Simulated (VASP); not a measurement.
**Yb: single point with r2SCAN**

Yb:

```xyz
2
Lattice="0.0000 4.3047 4.3047 4.3047 0.0000 4.3047 4.3047 4.3047 0.0000" Properties=species:S:1:pos:R:3 pbc="T T T"
Yb    1.0762    1.0762    1.0762
Yb    7.5332    7.5332    7.5332
```

This isn't the form of Yb at room conditions, which is fcc.

```yaml
Program: VASP 6.6.1
Task: single point
Functional: r2SCAN
Potentials_or_basis: VASP PAW PBE potentials, release 64 (Yb)
Cutoff: 520 eV
k_mesh: 7 × 7 × 7
Occupations: fermi-dirac, width 0.1 eV
Spin: non-collinear spin, zero start, spin-orbit coupling
Starting_moments: "[[0.0, 0.0, 0.0], [0.0, 0.0, 0.0]] μB"
```

The pressure is -1.3 GPa. The net moment is 0.00 μB per cell and the valence electrons inside the program's atomic spheres are Yb 22.07.

Moments on the atoms (μB; x, y, z):
```
Yb  0.00 0.00 0.00
Yb  0.00 0.00 0.00
```

Run time: 65 min on 2 MPI ranks on AMD EPYC 9R45 96-Core Processor (Zen 5), on a shared host, peak memory 1.2 GiB a rank.

Caveat: the PAW data sets were made with another functional, which shifts forces and pressure a little. The state reached can hang on the start; a lower one may exist.
